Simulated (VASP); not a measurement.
Write the native input for VASP 6.6.1 that does the following.

* Task: single point
* Functional: PBE
* Potentials or basis: VASP PAW PBE potentials, release 64 (Co_sv)
* Cutoff: 690 eV
* k mesh: 12 × 12 × 4
* Occupations: fermi-dirac, width 0.05 eV
* Spin: collinear spin, ferromagnetic start
* Starting moments: [2.0, 2.0, 2.0, 2.0] μB
* Dipole correction: no
* Further INCAR settings: ALGO = Normal; EDIFF = 1e-06; NBANDS = 46

The structure of Co lies in POSCAR:

```
Co
1.0
    2.4625067502      0.0000000000      0.0000000000
   -1.2312533751      2.1325934026      0.0000000000
    0.0000000000      0.0000000000      7.9639838911
Co
4
Direct
    0.6666666667      0.3333333333      0.7500000000
    0.0000000000      0.0000000000      0.5000000000
    0.3333333333      0.6666666667      0.2500000000
    0.0000000000      0.0000000000      0.0000000000
```

One way to write it, as run:

INCAR

```
PREC = Accurate ; ENCUT = 690
EDIFF = 1E-6 ; ISMEAR = -1
SIGMA = 0.05 ; LREAL = False
LASPH = True ; NELM = 200
ALGO = Normal ; ISIF = 2
LWAVE = False ; LCHARG = False
ISPIN = 2 ; MAGMOM = 2 2 2 2
LORBIT = 11 ; LMAXMIX = 4
GGA = PE ; NBANDS = 46
GGA_COMPAT = False
```

KPOINTS

```
Automatic mesh
0
Gamma
  12 12 4
```

Potentials or basis: VASP PAW PBE potentials, release 64 (Co_sv).

The run is started by

```sh
$ cat potpaw_PBE.64/Co_sv/POTCAR > POTCAR
$ mpirun -np 1 vasp_std > vasp.out
```

Results of the run:

```json
{
  "Pressure": "8.5 GPa",
  "Net moment": "6.52 μB per cell",
  "Site moments": "Co +1.70, +1.68 (each value once) μB",
  "Valence electrons inside the program's atomic spheres": "Co 15.08, 15.09 (each value once)"
}
```

Caveat: the cell stands under pressure.

Run time: 6.5 min on 1 thread of Intel(R) Xeon(R) Platinum 8259CL CPU @ 2.50GHz (Skylake/Cascade Lake), on a shared host, peak memory 0.36 GiB.
